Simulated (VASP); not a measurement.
Crystal: P.

```
CELL_PARAMETERS angstrom
1.65820 -5.24200 0.00000
1.65820 5.24200 0.00000
0.00000 0.00000 4.37930
ATOMIC_POSITIONS crystal
P 0.89838 0.10162 0.08068
P 0.60162 0.39838 0.58068
P 0.10162 0.89838 0.91932
P 0.39838 0.60162 0.41932
```

| Property | Result |
| --- | --- |
| Program | VASP 6.6.1 |
| Task | relaxation of volume and atoms at fixed shape |
| Functional | PBE |
| Dispersion | D3(BJ) |
| Potentials or basis | VASP PAW PBE potentials, release 64 (P) |
| Cutoff | 500 eV |
| k mesh | 5 × 5 × 4 |
| Occupations | gaussian, width 0.01 eV |
| Spin | no spin polarisation |

At the start: pressure -1.2 GPa; volume 19.03 Å³/atom.

Where does the relaxation end?

Over 8 steps the energy falls by 3.3 meV/atom and the volume is 18.38 Å³/atom (-3.4 %); space group Cmce (No. 64, to 0.1 Å) before and after.

Step by step:
| step | energy change (eV) | largest force (eV/Å) | pressure (GPa) | volume (Å³) |
| --- | --- | --- | --- | --- |
| 1 | 0.0000 | 0.0597 | -1.25 | 76.13 |
| 2 | -0.0064 | 0.1924 | 0.28 | 74.51 |
| 3 | -0.0064 | 0.1859 | 0.21 | 74.59 |
| 4 | -0.0116 | 0.0939 | 0.11 | 74.02 |
| 5 | -0.0131 | 0.0403 | 0.02 | 73.48 |
| 6 | -0.0131 | 0.0397 | 0.02 | 73.50 |
| 7 | -0.0133 | 0.0124 | -0.03 | 73.53 |
| 8 | -0.0133 | 0.0007 | -0.01 | 73.52 |

Final structure:
```yaml
crystal:
  lattice:
    - [1.63901, -5.18135, 0.00000]
    - [1.63901, 5.18135, 0.00000]
    - [0.00000, 0.00000, 4.32863]
  atoms:
    - { symbol: P, position: [0.89661, 0.10339, 0.07764] }
    - { symbol: P, position: [0.60339, 0.39661, 0.57764] }
    - { symbol: P, position: [0.10339, 0.89661, 0.92236] }
    - { symbol: P, position: [0.39661, 0.60339, 0.42236] }
```

Time and hardware: the PBE+D3(BJ) cell relaxation behind this (4 atoms in its input) took 1.9 min on one MPI rank of Intel Xeon 8481C. Command: `mpirun -np 1 vasp_std > vasp.out`. The host was shared with other jobs, which can slow a run.
